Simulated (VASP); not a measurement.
# Nb2Te (P-6m2) in VASP: notebook

The runs below take Nb2Te through single point, relaxation of cell and atoms, with PBE.

Program: VASP 6.6.1. These are calculated values, not measurements. Logs are shortened: lines on timing, memory, paths and dates and some standing lists are left out, and cuts for length are marked.

## (1) The cell of the first run

It takes space group P-6m2 (No. 187, hexagonal). The conventional cell has a = 3.812 Å, b = 3.812 Å, c = 6.304 Å, α = 90.00°, β = 90.00°, γ = 120.00°. Nb (site symmetry 3m) has 3 Te at 2.63 Å and 2 Nb at 2.89 to 3.41 Å within 3.5 Å. Within 3.5 Å of Te (site symmetry -6m2) lie 6 Nb at 2.63 Å.

The cell was built from a structure type or drawn by symmetry, and may not be a known phase.

## (2) Single point, PBE

Contents of INCAR:

```
ALGO     = Fast           # electronic algorithm
EDIFF    = 1E-6           # SCF threshold, eV
ENCUT    = 520            # plane-wave cutoff, eV
GGA      = PE             # functional
ISIF     = 2              # what is computed and relaxed
ISMEAR   = 0              # smearing method
LASPH    = True           # aspherical terms in the spheres
LCHARG   = False          # write CHGCAR
LREAL    = False          # projectors in reciprocal space
LWAVE    = False          # write WAVECAR
NBANDS   = 23             # bands
NELM     = 100            # most SCF steps
PREC     = Accurate       # precision mode
SIGMA    = 0.1            # smearing width, eV
```

Contents of KPOINTS:

```
k-points
0
Gamma
  6 6 4
```

Contents of POSCAR:

```
Nb2Te
1.0
    3.8123746000      0.0000000000      0.0000000000
   -1.9061873000      3.3016132500      0.0000000000
    0.0000000000      0.0000000000      6.3038634200
Nb Te
2 1
Direct
    0.6666666700      0.3333333300      0.7705712800
    0.6666666700      0.3333333300      0.2294287200
    0.0000000000      0.0000000000      0.0000000000
```

Potentials or basis: VASP PAW PBE potentials, release 64 (Nb_sv, Te).

Run with:

```console
$ cat potpaw_PBE.64/Nb_sv/POTCAR potpaw_PBE.64/Te/POTCAR > POTCAR
$ mpirun -np 1 vasp_std > vasp.out
```

OUTCAR:

```text
EDIFF = 1E-6
   ENCUT = 520
   GGA = PE
   ISIF = 2
   ISMEAR = 0
   LASPH = True
   LREAL = False
   NELM = 100
   PREC = Accurate

 ion  position               nearest neighbor table
   1  0.667  0.333  0.771-   3 2.63   3 2.63   3 2.63   2 2.89
   2  0.667  0.333  0.229-   3 2.63   3 2.63   3 2.63   1 2.89
   3  0.000  0.000  0.000-   1 2.63   2 2.63   1 2.63   2 2.63   1 2.63   2 2.63

  LATTYP: Found a hexagonal cell.
 ALAT       =     3.8123746000
 C/A-ratio  =     1.6535267599

  Lattice vectors:

 A1 = (   3.8123746000,   0.0000000000,   0.0000000000)
 A2 = (  -1.9061873000,   3.3016132500,   0.0000000000)
 A3 = (   0.0000000000,   0.0000000000,   6.3038634200)

Analysis of symmetry for initial positions (statically):
=====================================================================
 Subroutine PRICEL returns:
 Original cell was already a primitive cell.

 Routine SETGRP: Setting up the symmetry group for a
 hexagonal supercell.

 Subroutine GETGRP returns: Found 12 space group operations
 (whereof 12 operations were pure point group operations)
 out of a pool of 24 trial point group operations.

The static configuration has the point symmetry D_3h.

Analysis of symmetry for dynamics (positions and initial velocities):
=====================================================================
 Subroutine PRICEL returns:
 Original cell was already a primitive cell.

 Routine SETGRP: Setting up the symmetry group for a
 hexagonal supercell.

 Subroutine GETGRP returns: Found 12 space group operations
 (whereof 12 operations were pure point group operations)
 out of a pool of 24 trial point group operations.

The dynamic configuration has the point symmetry D_3h.

 Subroutine INISYM returns: Found 12 space group operations
 (whereof 12 operations are pure point group operations),
 and found     1 'primitive' translations

----------------------------------------------------------------------------------------

                                     Primitive cell

  volume of cell :      79.3466

  direct lattice vectors                    reciprocal lattice vectors
     3.812374600  0.000000000  0.000000000     0.262303710  0.151441117  0.000000000
    -1.906187300  3.301613250  0.000000000     0.000000000  0.302882235  0.000000000
     0.000000000  0.000000000  6.303863420     0.000000000  0.000000000  0.158632879

  length of vectors
     3.812374600  3.812374598  6.303863420     0.302882235  0.302882235  0.158632879

  position of ions in fractional coordinates (direct lattice)
     0.666666670  0.333333330  0.770571280
     0.666666670  0.333333330  0.229428720
     0.000000000  0.000000000  0.000000000

  ion indices of the primitive-cell ions
   primitive index   ion index
                 1           1
                 2           2
                 3           3

----------------------------------------------------------------------------------------

 KPOINTS: k-points

Automatic generation of k-mesh.
 Grid dimensions read from file:
 generate k-points for:    6    6    4

 Generating k-lattice:

  Cartesian coordinates                     Fractional coordinates (reciprocal lattice)
     0.043717285  0.025240186  0.000000000     0.166666667  0.000000000  0.000000000
     0.000000000  0.050480372  0.000000000     0.000000000  0.166666667  0.000000000
     0.000000000  0.000000000  0.039658220     0.000000000  0.000000000  0.250000000

  Length of vectors
     0.050480372  0.050480372  0.039658220

  Shift w.r.t. Gamma in fractional coordinates (k-lattice)
     0.000000000  0.000000000  0.000000000

 Subroutine IBZKPT returns following result:
 ===========================================

 Found     21 irreducible k-points:

 Following reciprocal coordinates:
            Coordinates               Weight
  0.000000  0.000000  0.000000      1.000000
  0.166667  0.000000  0.000000      6.000000
  0.333333  0.000000  0.000000      6.000000
  0.500000 -0.000000  0.000000      3.000000
  0.166667  0.166667  0.000000      6.000000
[... 48 lines left out ...]
      3     -23.9947      2.00000
      4     -23.6939      2.00000
      5     -23.6939      2.00000
      6     -23.6293      2.00000
[... 15 lines left out ...]
     22      12.0621      0.00000
     23      12.0705      0.00000

 k-point     2 :       0.1667    0.0000    0.0000
  band No.  band energies     occupation
      1     -47.6205      2.00000
      2     -47.5648      2.00000
      3     -23.9875      2.00000
      4     -23.7222      2.00000
      5     -23.7009      2.00000
      6     -23.6513      2.00000
[... 15 lines left out ...]
     22      11.7436      0.00000
     23      11.9938      0.00000

 k-point     3 :       0.3333    0.0000    0.0000
  band No.  band energies     occupation
      1     -47.6171      2.00000
      2     -47.5617      2.00000
      3     -23.9720      2.00000
      4     -23.7794      2.00000
      5     -23.7146      2.00000
      6     -23.6948      2.00000
[... 15 lines left out ...]
     22      11.1757      0.00000
     23      11.2397      0.00000

 k-point     4 :       0.5000   -0.0000    0.0000
  band No.  band energies     occupation
      1     -47.6154      2.00000
      2     -47.5602      2.00000
      3     -23.9630      2.00000
      4     -23.8089      2.00000
      5     -23.7215      2.00000
      6     -23.7163      2.00000
[... 15 lines left out ...]
     22      10.0827      0.00000
     23      10.2914      0.00000

 k-point     5 :       0.1667    0.1667    0.0000
  band No.  band energies     occupation
      1     -47.6180      2.00000
      2     -47.5625      2.00000
      3     -23.9761      2.00000
      4     -23.7599      2.00000
      5     -23.7163      2.00000
      6     -23.6799      2.00000
[... 356 lines left out ...]
 k-point    19 :       0.1667    0.1667    0.5000
  band No.  band energies     occupation
      1     -47.6124      2.00000
      2     -47.5681      2.00000
      3     -23.9005      2.00000
      4     -23.7517      2.00000
      5     -23.7094      2.00000
      6     -23.6874      2.00000
[... 15 lines left out ...]
     22      11.3392      0.00000
     23      12.4104      0.00000

 k-point    20 :       0.3333    0.1667    0.5000
  band No.  band energies     occupation
      1     -47.6098      2.00000
      2     -47.5657      2.00000
      3     -23.8876      2.00000
      4     -23.7873      2.00000
      5     -23.7280      2.00000
      6     -23.7133      2.00000
[... 15 lines left out ...]
     22      10.6554      0.00000
     23      11.1127      0.00000

 k-point    21 :       0.3333    0.3333    0.5000
  band No.  band energies     occupation
      1     -47.6090      2.00000
      2     -47.5650      2.00000
      3     -23.8828      2.00000
      4     -23.7805      2.00000
      5     -23.7533      2.00000
      6     -23.7057      2.00000
[... 15 lines left out ...]
     22      10.5468      0.00000
     23      11.1757      0.00000

------------------------ aborting loop because EDIFF is reached ----------------------------------------

  FORCE on cell =-STRESS in cart. coord.  units (eV):
  Direction    XX          YY          ZZ          XY          YZ          ZX
  --------------------------------------------------------------------------------------
  -------------------------------------------------------------------------------------
  Total        1.8753204      1.8753204      1.9696402      0.0000000      0.0000000      0.0000000
  in kB       37.8667044     37.8667044     39.7712211      0.0000000      0.0000000      0.0000000
  external PRESSURE =      38.5015433 kB  Pullay stress =       0.0000000 kB

 VOLUME and BASIS-vectors are now :
 -----------------------------------------------------------------------------
  energy-cutoff  :      520.00
  volume of cell :       79.35
      direct lattice vectors                 reciprocal lattice vectors
     3.812374600  0.000000000  0.000000000     0.262303710  0.151441117  0.000000000
    -1.906187300  3.301613250  0.000000000     0.000000000  0.302882235  0.000000000
     0.000000000  0.000000000  6.303863420     0.000000000  0.000000000  0.158632879

 POSITION                                       TOTAL-FORCE (eV/Angst)
 -----------------------------------------------------------------------------------
      1.90619      1.10054      4.85758        -0.000000     -0.000000     -2.280054
      1.90619      1.10054      1.44629        -0.000000     -0.000000      2.280054
      0.00000      0.00000      0.00000         0.000000      0.000000      0.000000
 -----------------------------------------------------------------------------------
    total drift:                               -0.000078      0.000045      0.000000

  FREE ENERGIE OF THE ION-ELECTRON SYSTEM (eV)
  ---------------------------------------------------
  free  energy   TOTEN  =       -19.8989247631 eV

  energy  without entropy=      -19.8741807257  energy(sigma->0) =      -19.88655274
```

Wall time 98 s (1 thread of Intel Xeon Platinum 8259CL at 2.50GHz (Skylake/Cascade Lake), shared host); peak memory 0.2 GiB.

Results:

```
Free energy            : -19.8989 eV
Pressure               : 3.9 GPa
Largest force          : 2.280 eV/Å
Band gap on the k mesh : zero (bands 16 and 17 overlap by 0.90 eV)
```

Forces on the atoms (eV/Å):
```
Nb   0.000  0.000 -2.280
Nb   0.000  0.000  2.280
Te   0.000  0.000  0.000
```

Stress tensor (GPa, compression positive):
```
3.79 0.00 0.00
0.00 3.79 0.00
0.00 0.00 3.98
```

Caveat: the cell stands under pressure; spin-orbit coupling is left out, which moves the levels of the heavy elements; forces of over 1 eV/Å act on the atoms, so gaps and moduli don't describe the material at rest.

## (3) Single point, PBE

Contents of INCAR:

```
SYSTEM = Nb2Te
PREC = Accurate ; ENCUT = 520
EDIFF = 1E-6 ; ISMEAR = 0
SIGMA = 0.2 ; LREAL = .False.
LASPH = .True. ; NELM = 100
ALGO = Fast ; ISIF = 2
LWAVE = .False. ; LCHARG = .False.
GGA = PE ; NBANDS = 41
```

Contents of KPOINTS:

```
Automatic mesh
0
Gamma
  6 4 4
  0 0 0
```

Contents of POSCAR:

```
Nb2Te
1.0
    1.6255745947     -2.8155777894      0.0000000000
   -4.8767237839     -2.8155777894      0.0000000000
    0.0000000000      0.0000000000     -6.8862532276
Nb Te
4 2
Direct
    0.0000000000      0.6666666667      0.3087500316
    0.5000000000      0.1666666667      0.3087500316
    0.0000000000      0.6666666667      0.6912499684
    0.5000000000      0.1666666667      0.6912499684
    0.5000000000      0.5000000000      0.0000000000
    0.0000000000      0.0000000000      0.0000000000
```

Potentials or basis: VASP PAW PBE potentials, release 64 (Nb_sv, Te).

Run with:

```console
$ cat potpaw_PBE.64/Nb_sv/POTCAR potpaw_PBE.64/Te/POTCAR > POTCAR
$ mpirun -np 1 vasp_std > vasp.out
```

Wall time 7.6 min (1 thread of Intel Xeon Platinum 8259CL at 2.50GHz (Skylake/Cascade Lake), shared host); peak memory 0.31 GiB.

It converged, with:

```yaml
Free_energy: -44.7203 eV
Pressure: -0.3 GPa
Largest_force: 0.012 eV/Å
Band_gap_on_the_k_mesh: zero (bands 32 and 33 overlap by 1.11 eV)
```

Forces in eV/Å, atoms in the order of the input:
```
Nb   0.001  0.001  0.012
Nb   0.001  0.001  0.012
Nb   0.001  0.001 -0.012
Nb   0.001  0.001 -0.012
Te  -0.003 -0.002  0.000
Te  -0.003 -0.002  0.000
```

Stress tensor (GPa, compression positive):
```
-0.29  0.05  0.00
 0.05 -0.35  0.00
 0.00  0.00 -0.35
```

Levels at points of the mesh, in eV from the Fermi level:
```
           k point  band 28  band 29  band 30  band 31  band 32  band 33  band 34  band 35  band 36  band 37
(0.00, 0.00, 0.00)    -0.81    -0.81    -0.71    -0.02     0.36     0.36     0.41     0.41     1.84     1.88
(0.50, 0.00, 0.00)    -1.49    -1.08    -1.08     0.40     0.40     0.94     0.94     1.04     1.04     1.38
(0.00, 0.50, 0.00)    -1.31    -0.95    -0.95     0.03     0.03     0.66     0.66     0.96     0.96     1.46
(0.50, 0.50, 0.00)    -1.80    -1.79    -1.79    -0.02    -0.02     1.84     1.84     1.88     1.88     2.33
(0.00, 0.00, 0.50)    -1.05    -0.89    -0.43    -0.43    -0.13    -0.13     0.03     0.76     0.76     1.60
(0.50, 0.00, 0.50)    -1.60    -1.03    -1.03    -0.88    -0.88     0.03     0.03     0.43     0.43     2.76
(0.00, 0.50, 0.50)    -1.42    -0.93    -0.93    -0.91    -0.91     0.36     0.36     0.76     0.76     1.17
(0.50, 0.50, 0.50)    -1.67    -1.15    -1.15    -0.89    -0.89     0.03     0.03     2.34     2.34     3.14
```

Caveat: spin-orbit coupling is left out, which moves the levels of the heavy elements.

## (4) Single point, PBE

This run uses another cell than the first one, of 21.01 Å³/atom.

Contents of INCAR:

```
ALGO = Fast ; EDIFF = 1E-7
ENCUT = 520 ; GGA = PE
ISIF = 2 ; ISMEAR = 0
LASPH = T ; LCHARG = F
LREAL = F ; LWAVE = F
NBANDS = 23 ; NELM = 60
PREC = Accurate ; SIGMA = 0.1
```

Contents of KPOINTS:

```
k-points
0
Gamma
  18 18 8
```

Contents of POSCAR:

```
Nb2Te
1.0
    3.2511491893      0.0000000000      0.0000000000
   -1.6255745947      2.8155777894      0.0000000000
    0.0000000000      0.0000000000      6.8862532276
Nb Te
2 1
Direct
    0.6666666667      0.3333333333      0.6912499684
    0.6666666667      0.3333333333      0.3087500316
    0.0000000000      0.0000000000      0.0000000000
```

Run with:

```console
$ cat potpaw_PBE.64/Nb_sv/POTCAR potpaw_PBE.64/Te/POTCAR > POTCAR
$ mpirun -np 1 vasp_std > vasp.out
```

It took 9.7 min on 1 thread of Intel Xeon Platinum 8259CL at 2.50GHz (Skylake/Cascade Lake), shared host; peak memory 0.36 GiB.

Results (log left out):

```
Free energy            : -22.3086 eV
Pressure               : -0.2 GPa
Largest force          : 0.013 eV/Å
Band gap on the k mesh : zero (bands 16 and 17 overlap by 1.28 eV)
```

Forces on the atoms (eV/Å):
```
Nb   0.000  0.000  0.013
Nb   0.000  0.000 -0.013
Te   0.000  0.000  0.000
```

Levels at points of the mesh, in eV from the Fermi level:
| k point | band 13 | band 14 | band 15 | band 16 | band 17 | band 18 | band 19 | band 20 |
| --- | --- | --- | --- | --- | --- | --- | --- | --- |
| (0.00, 0.00, 0.00) | -0.84 | -0.84 | -0.74 | 0.33 | 0.33 | 0.38 | 0.38 | 2.49 |
| (0.50, 0.00, 0.00) | -2.10 | -1.83 | -1.81 | -0.04 | 1.81 | 1.85 | 2.30 | 3.11 |
| (0.00, 0.00, 0.50) | -1.08 | -0.46 | -0.46 | -0.16 | -0.16 | 0.73 | 0.73 | 1.57 |
| (0.50, 0.00, 0.50) | -1.83 | -1.69 | -1.18 | -0.91 | 0.00 | 2.31 | 3.10 | 3.35 |

Caveat: spin-orbit coupling is left out, which moves the levels of the heavy elements.

## (5) Relaxation of cell and atoms, PBE

This run uses another cell than the first one, of 21.00 Å³/atom.

Contents of INCAR:

```
  ALGO = Fast
  EDIFF = 1E-6
  EDIFFG = -0.01
  ENCUT = 600
  GGA = PE
  IBRION = 2
  ISIF = 3
  ISMEAR = 0
  LASPH = True
  LCHARG = False
  LREAL = False
  LWAVE = False
  NELM = 80
  NSW = 100
  PREC = Accurate
  SIGMA = 0.1
```

KPOINTS is that of step 4.

Contents of POSCAR:

```
Nb2Te
1.0
    3.2512927623      0.0000000000      0.0000000000
   -1.6256463812      2.8157021273      0.0000000000
    0.0000000000      0.0000000000      6.8806170748
Nb Te
2 1
Direct
    0.6666666667      0.3333333333      0.6913475413
    0.6666666667      0.3333333333      0.3086524587
    0.0000000000      0.0000000000      0.0000000000
```

Run with:

```console
$ cat potpaw_PBE.64/Nb_sv/POTCAR potpaw_PBE.64/Te/POTCAR > POTCAR
$ mpirun -np 1 vasp_std > vasp.out
```

Run time: 24 min. Hardware: 1 thread of Intel Xeon Platinum 8259CL at 2.50GHz (Skylake/Cascade Lake), shared host; peak memory 0.43 GiB.

The run converged. Its results:

```
Free energy                           : -22.2969 eV
Relaxed volume                        : 20.99 Å³/atom
Relaxed cell                          : a = 3.251 Å, b = 3.251 Å, c = 6.881 Å, α = 90.00°, β = 90.00°, γ = 120.00°
Space group after relaxing (to 0.1 Å) : P-6m2 (No. 187)
Ionic steps                           : 4
Pressure after relaxing               : 0.0 GPa
Largest force after relaxing          : 0.009 eV/Å
Band gap on the k mesh                : zero (bands 16 and 17 overlap by 1.66 eV)
```

Forces on the atoms (eV/Å):
```
Nb   0.000  0.000 -0.009
Nb   0.000  0.000  0.009
Te   0.000  0.000  0.000
```

The path:
```tsv
step	energy change (eV)	largest force (eV/Å)	pressure (GPa)	volume (Å³)
1	0.0000	0.0006	-0.09	62.99
2	0.0000	0.0029	0.10	62.88
3	0.0115	0.0144	0.17	62.93
4	0.0115	0.0089	0.04	62.97
```

Final structure:
```cif
data_structure
_symmetry_space_group_name_H-M 'P 1'
_symmetry_Int_Tables_number 1
_cell_length_a 3.2507
_cell_length_b 3.2507
_cell_length_c 6.8807
_cell_angle_alpha 90.000
_cell_angle_beta 90.000
_cell_angle_gamma 120.000
_cell_volume 62.97
loop_
_atom_site_label
_atom_site_type_symbol
_atom_site_fract_x
_atom_site_fract_y
_atom_site_fract_z
_atom_site_occupancy
Nb1 Nb 0.66667 0.33333 0.69135 1
Nb2 Nb 0.66667 0.33333 0.30865 1
Te1 Te 0.00000 0.00000 0.00000 1
```

Levels at points of the mesh, in eV from the Fermi level:
```csv
k point,band 14,band 15,band 16,band 17,band 18,band 19
"(0.00, 0.00, 0.00)",-0.85,-0.74,0.32,0.32,0.38,0.38
"(0.50, 0.00, 0.00)",-1.84,-1.82,-0.04,1.80,1.86,2.31
"(0.00, 0.00, 0.50)",-0.47,-0.47,-0.17,-0.17,0.73,0.73
"(0.50, 0.00, 0.50)",-1.70,-1.18,-0.92,-0.01,2.32,3.10
```

Caveat: spin-orbit coupling is left out, which moves the levels of the heavy elements.

## (6) Overview

```tsv
task	cell	k mesh	cutoff (eV)	smearing	gap on the mesh (eV)	pressure (GPa)	largest force (eV/Å)
single point	a = 3.812, b = 3.812, c = 6.304 Å, angles 90.0, 90.0, 120.0°, 3 atoms, atomic positions A	6 × 6 × 4	520	gaussian 0.1 eV	none	3.9	2.28
single point	a = 3.251, b = 5.631, c = 6.886 Å, 6 atoms, atomic positions B	6 × 4 × 4	520	gaussian 0.2 eV	none	-0.3	0.01
single point	a = 3.251, b = 3.251, c = 6.886 Å, angles 90.0, 90.0, 120.0°, 3 atoms, atomic positions C	18 × 18 × 8	520	gaussian 0.1 eV	none	-0.2	0.01
relaxation of cell and atoms	relaxed from a = 3.251, b = 3.251, c = 6.881 Å, angles 90.0, 90.0, 120.0°, 3 atoms, atomic positions C	18 × 18 × 8	600	gaussian 0.1 eV	none	0.0	0.01
```

Alike in all rows: level PBE; potentials or basis VASP PAW PBE potentials, release 64 (Nb_sv, Te); no spin polarisation.

Caveats: spin-orbit coupling is left out, which moves the levels of the heavy elements; the cell stands under pressure (at least some runs); forces of over 1 eV/Å act on the atoms, so gaps and moduli don't describe the material at rest (at least some runs).

Total energies depend on the potentials used, so only differences within one code and one set of settings carry meaning.
